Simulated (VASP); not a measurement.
A run of VASP 6.6.1:

File INCAR:

```
PREC     = Accurate       # precision mode
ENCUT    = 520            # plane-wave cutoff, eV
EDIFF    = 1E-7           # SCF threshold, eV
ISMEAR   = 0              # smearing method
SIGMA    = 0.05           # smearing width, eV
LREAL    = Auto         
LASPH    = True           # aspherical terms in the spheres
NELM     = 100            # most SCF steps
ALGO     = Normal         # electronic algorithm
ISIF     = 2              # what is computed and relaxed
LWAVE    = False          # write WAVECAR
LCHARG   = False          # write CHGCAR
GGA      = PE             # functional
IVDW     = 12             # dispersion correction
NBANDS   = 57             # bands
```

File KPOINTS:

```
Automatic mesh
0
Gamma
  2 2 1
```

File POSCAR:

```
H3C18N
1.0
    7.3980000000      0.0000000000      0.0000000000
   -3.6990000000      6.4068560000      0.0000000000
    0.0000000000      0.0000000000     12.0000000000
C N H
18 1 3
Direct
    0.0094074327      0.0044669335      0.0663018333
    0.2319020369      0.1146710649      0.0707354167
    0.0097709623      0.3372407621      0.0711910000
    0.2314695863      0.4483273855      0.0742757500
    0.0099091429      0.6714419678      0.0668325833
    0.2316111129      0.7819610742      0.0718815000
    0.3403392757      0.0029510574      0.0751181667
    0.5651830545      0.1165567011      0.0992466667
    0.3420889338      0.3372011171      0.0771220000
    0.5659025345      0.4493917141      0.0808194167
    0.3425442058      0.6702346674      0.0756632500
    0.5651532756      0.7824936287      0.0754034167
    0.6771707421      0.0038070155      0.0790427500
    0.8975881930      0.1147097734      0.0713313333
    0.6795335116      0.3405971665      0.0718890833
    0.8980893683      0.4480300478      0.0680615000
    0.6767206575      0.6727941131      0.0730508333
    0.8987639356      0.7825111100      0.0674578333
    0.5585317796      0.1733241702      0.2475512500
    0.5644625869      0.3478873257      0.2165240000
    0.6865248372      0.1807249921      0.2864151667
    0.4242554960      0.0611882021      0.2849184167
```

Potentials or basis: VASP PAW PBE potentials, release 64 (C, N, H).

Command:

```sh
$ cat potpaw_PBE.64/C/POTCAR potpaw_PBE.64/N/POTCAR potpaw_PBE.64/H/POTCAR > POTCAR
$ mpirun -np 1 vasp_std > vasp.out
```

Hardware: 1 thread of Intel Xeon 8259CL, with other jobs on the host.

Q: How long does it take, and how much memory?

A: It took 9.9 min on 1 thread of Intel Xeon 8259CL (shared host), peak memory 0.61 GiB. Counts: scf iterations 26, k points 4.
